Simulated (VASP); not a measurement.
# H2 in VASP: single point with PBEsol

Aim: the single point of H2 with PBEsol.

All numbers are computed with VASP 6.6.1; they aren't measurements. Logs are shortened: lines on timing, memory, paths and dates and some standing lists are left out, and cuts for length are marked.

**1. The cell of the first run**

The cell holds a cluster in a box, 2 atoms: a = 10.000 Å, b = 10.500 Å, c = 11.000 Å, α = 90.00°, β = 90.00°, γ = 90.00°.

**2. Single point, PBEsol**

INCAR reads:

```
SYSTEM = H
PREC = Accurate
ENCUT = 500
EDIFF = 1E-6
ISMEAR = 0
SIGMA = 0.01
LREAL = .FALSE.
LASPH = .TRUE.
NELM = 120
ALGO = Normal
ISIF = 2
LWAVE = .FALSE.
LCHARG = .FALSE.
GGA = PS
NBANDS = 8
GGA_COMPAT = .FALSE.
```

KPOINTS reads:

```
regular mesh
0
G
  2 2 2
  0 0 0
```

POSCAR reads:

```
H
1.0
   10.0000000000      0.0000000000      0.0000000000
    0.0000000000     10.5000000000      0.0000000000
    0.0000000000      0.0000000000     11.0000000000
H
2
Direct
    0.5000000000      0.5000000000      0.4655152238
    0.5000000000      0.5000000000      0.5344847762
```

Potentials or basis: VASP PAW PBE potentials, release 64 (H).

Launch:

```bash
cat potpaw_PBE.64/H/POTCAR > POTCAR
mpirun -np 1 vasp_std > vasp.out
```

OUTCAR:

```text
SYSTEM = H
   PREC = Accurate
   ENCUT = 500
   EDIFF = 1E-6
   ISMEAR = 0
   LREAL = .FALSE.
   LASPH = .TRUE.
   NELM = 120
   ISIF = 2
   GGA = PS

 ion  position               nearest neighbor table
   1  0.500  0.500  0.466-   2 0.76
   2  0.500  0.500  0.534-   1 0.76

  LATTYP: Found a simple orthorhombic cell.
 ALAT       =    10.0000000000
 B/A-ratio  =     1.0500000000
 C/A-ratio  =     1.1000000000

  Lattice vectors:

 A1 = (  10.0000000000,   0.0000000000,   0.0000000000)
 A2 = (   0.0000000000,  10.5000000000,   0.0000000000)
 A3 = (   0.0000000000,   0.0000000000,  11.0000000000)

Analysis of symmetry for initial positions (statically):
=====================================================================
 Subroutine PRICEL returns:
 Original cell was already a primitive cell.

 Routine SETGRP: Setting up the symmetry group for a
 simple orthorhombic supercell.

 Subroutine GETGRP returns: Found  8 space group operations
 (whereof  8 operations were pure point group operations)
 out of a pool of  8 trial point group operations.

The static configuration has the point symmetry D_2h.

Analysis of symmetry for dynamics (positions and initial velocities):
=====================================================================
 Subroutine PRICEL returns:
 Original cell was already a primitive cell.

 Routine SETGRP: Setting up the symmetry group for a
 simple orthorhombic supercell.

 Subroutine GETGRP returns: Found  8 space group operations
 (whereof  8 operations were pure point group operations)
 out of a pool of  8 trial point group operations.

The dynamic configuration has the point symmetry D_2h.

 Subroutine INISYM returns: Found  8 space group operations
 (whereof  8 operations are pure point group operations),
 and found     1 'primitive' translations

----------------------------------------------------------------------------------------

                                     Primitive cell

  volume of cell :    1155.0000

  direct lattice vectors                    reciprocal lattice vectors
    10.000000000  0.000000000  0.000000000     0.100000000  0.000000000  0.000000000
     0.000000000 10.500000000  0.000000000     0.000000000  0.095238095  0.000000000
     0.000000000  0.000000000 11.000000000     0.000000000  0.000000000  0.090909091

  length of vectors
    10.000000000 10.500000000 11.000000000     0.100000000  0.095238095  0.090909091

[... 66 lines left out ...]
   NSW    =      0    number of steps for IOM
   IBRION =     -1    ionic relax: 0-MD 1-quasi-New 2-CG
   NFREE  =      0    steps in history (QN), initial steepest desc. (CG)
   ISIF   =      2    stress and relaxation
   ISYM   =      2    0-nonsym 1-usesym 2-fastsym
   POTIM  = 0.5000    time-step for ionic-motion
   TEBEG  =    0.0;   TEEND  =   0.0 temperature during run
   PSTRESS=    0.0 pullay stress
   NELECT =       2.0000    total number of electrons
   NUPDOWN=      -1.0000    fix difference up-down
   EMIN   =  10.00;   EMAX   =-10.00  energy-range for DOS
   EFERMI =   0.00;   METHOD = LEGACY
   ISMEAR =     0;   SIGMA  =   0.01  broadening in eV -4-tet -1-fermi 0-gaus
   EFERMI_NEDOS =   21; number of points for ismear=-14 and -15
   IALGO  =     38    algorithm
   IMIX   =      4    mixing-type and parameters
     AMIX     =   0.40;   BMIX     =  1.00
     AMIX_MAG =   1.60;   BMIX_MAG =  1.00
  volume/ion in A,a.u.               =     577.50      3897.16
  Fermi-wavevector in a.u.,A,eV,Ry     =   0.196588  0.371498  0.525823  0.038647
  Thomas-Fermi vector in A             =   0.945437
   LORBIT       =      0    0 simple, 1 ext, 2 COOP (PROOUT), +10 PAW based schemes
   GGA     = PS    functional components
   LHFCALC =     F    Hartree Fock is set to
   AEXX    =    0.0000 exact exchange contribution
   IVDW    =     0    specifies the selected vdW correction
   LEPSILON=     F    determine dielectric tensor
   LRPA    =     F    only Hartree local field effects (RPA)
 non-spin polarized calculation
 Gauss-broadening in eV      SIGMA  =   0.01
  energy-cutoff  :      500.00
  volume of cell :     1155.00
 maximum number of plane-waves:     29384
 NGX is ok and might be reduce to    80

 number of electron       2.0000001 magnetization

 Free energy of the ion-electron system (eV)
  ---------------------------------------------------
  ext. energy  EPLUGINS =         0.00000000
  ---------------------------------------------------
  free energy    TOTEN  =        -6.51265998 eV

  energy without entropy =       -6.51265998  energy(sigma->0) =       -6.51265998

 E-fermi : -10.0422     XC(G=0):  -0.3337

 val. band max:      -10.1126087629   @ k =   0.5000   0.0000   0.0000
 cond. band min:      -0.1468230827   @ k =   0.0000   0.0000   0.0000
 fundamental gap:      9.9657856802
 Fermi energy:       -10.0422006900

 k-point     1 :       0.0000    0.0000    0.0000
  band No.  band energies     occupation
      1     -10.1126      2.00000
      2      -0.1468      0.00000
      3       0.3622      0.00000
      4       0.9138      0.00000
      5       1.0124      0.00000
      6       1.1290      0.00000
      7       1.2403      0.00000
      8       1.3853      0.00000
[... 67 lines left out ...]
 k-point     8 :       0.5000    0.5000    0.5000
  band No.  band energies     occupation
      1     -10.1126      2.00000
      2       0.2455      0.00000
      3       0.6064      0.00000
      4       0.6185      0.00000
      5       0.7525      0.00000
      6       0.9176      0.00000
      7       0.9504      0.00000
      8       0.9933      0.00000

------------------------ aborting loop because EDIFF is reached ----------------------------------------

  FORCE on cell =-STRESS in cart. coord.  units (eV):
  Direction    XX          YY          ZZ          XY          YZ          ZX
  --------------------------------------------------------------------------------------
  -------------------------------------------------------------------------------------
  Total       -0.0332469     -0.0334045     -0.0466535      0.0000000      0.0000000      0.0000000
  in kB       -0.0461190     -0.0463376     -0.0647161      0.0000000      0.0000000      0.0000000
  external PRESSURE =      -0.0523909 kB  Pullay stress =       0.0000000 kB

 VOLUME and BASIS-vectors are now :
 -----------------------------------------------------------------------------
  energy-cutoff  :      500.00
  volume of cell :     1155.00
      direct lattice vectors                 reciprocal lattice vectors
    10.000000000  0.000000000  0.000000000     0.100000000  0.000000000  0.000000000
     0.000000000 10.500000000  0.000000000     0.000000000  0.095238095  0.000000000
     0.000000000  0.000000000 11.000000000     0.000000000  0.000000000  0.090909091

 POSITION                                       TOTAL-FORCE (eV/Angst)
 -----------------------------------------------------------------------------------
      5.00000      5.25000      5.12067         0.000000     -0.000000      0.006604
      5.00000      5.25000      5.87933         0.000000      0.000000     -0.006604
 -----------------------------------------------------------------------------------
    total drift:                                0.000000      0.000000     -0.000000

  FREE ENERGIE OF THE ION-ELECTRON SYSTEM (eV)
  ---------------------------------------------------
  free  energy   TOTEN  =        -6.5126599836 eV

  energy  without entropy=       -6.5126599836  energy(sigma->0) =       -6.51265998
```

OSZICAR:

```text
N       E                     dE             d eps       ncg     rms          rms(c)
DAV:   1     0.334886354917E+01    0.33489E+01   -0.35736E+02   128   0.978E+01
DAV:   2    -0.630851525816E+01   -0.96574E+01   -0.96574E+01   128   0.282E+01
DAV:   3    -0.713415642109E+01   -0.82564E+00   -0.82564E+00   192   0.116E+01
DAV:   4    -0.713641832225E+01   -0.22619E-02   -0.22619E-02   128   0.519E-01
DAV:   5    -0.713643302244E+01   -0.14700E-04   -0.14700E-04   240   0.469E-02    0.426E+00
DAV:   6    -0.672974937456E+01    0.40668E+00   -0.20951E-01   128   0.136E+00    0.232E+00
DAV:   7    -0.650968051266E+01    0.22007E+00   -0.44560E-01   168   0.200E+00    0.277E-01
DAV:   8    -0.651052390693E+01   -0.84339E-03   -0.19185E-03   136   0.134E-01    0.166E-01
DAV:   9    -0.650830183309E+01    0.22221E-02   -0.23447E-03   192   0.137E-01    0.375E-02
DAV:  10    -0.650993993315E+01   -0.16381E-02   -0.97111E-04   144   0.817E-02    0.229E-02
DAV:  11    -0.651076773943E+01   -0.82781E-03   -0.37110E-05   192   0.218E-02    0.960E-03
DAV:  12    -0.651229705423E+01   -0.15293E-02   -0.36387E-04   152   0.531E-02    0.634E-03
DAV:  13    -0.651259002700E+01   -0.29297E-03   -0.38285E-05   136   0.158E-02    0.458E-03
DAV:  14    -0.651261230642E+01   -0.22279E-04   -0.31839E-07   176   0.219E-03    0.136E-03
DAV:  15    -0.651265307554E+01   -0.40769E-04   -0.22670E-06   152   0.389E-03    0.552E-04
DAV:  16    -0.651265931989E+01   -0.62443E-05   -0.13198E-07   144   0.958E-04    0.357E-04
DAV:  17    -0.651265998361E+01   -0.66372E-06   -0.55056E-08   128   0.573E-04
   1 F= -.65126600E+01 E0= -.65126600E+01  d E =-.159944E-23
```

It took 1.9 min on 1 thread of Intel Xeon (Emerald Rapids), shared host; peak memory 0.9 GiB.

What came out:

* Free energy: -6.5127 eV
* Largest force: 0.007 eV/Å
* Gap between the frontier levels: 9.97 eV

Forces in eV/Å, atoms in the order of the input:
```
H    0.000  0.000  0.007
H    0.000  0.000 -0.007
```

Caveat: the PAW data sets were made with another functional, which shifts forces and pressure a little.
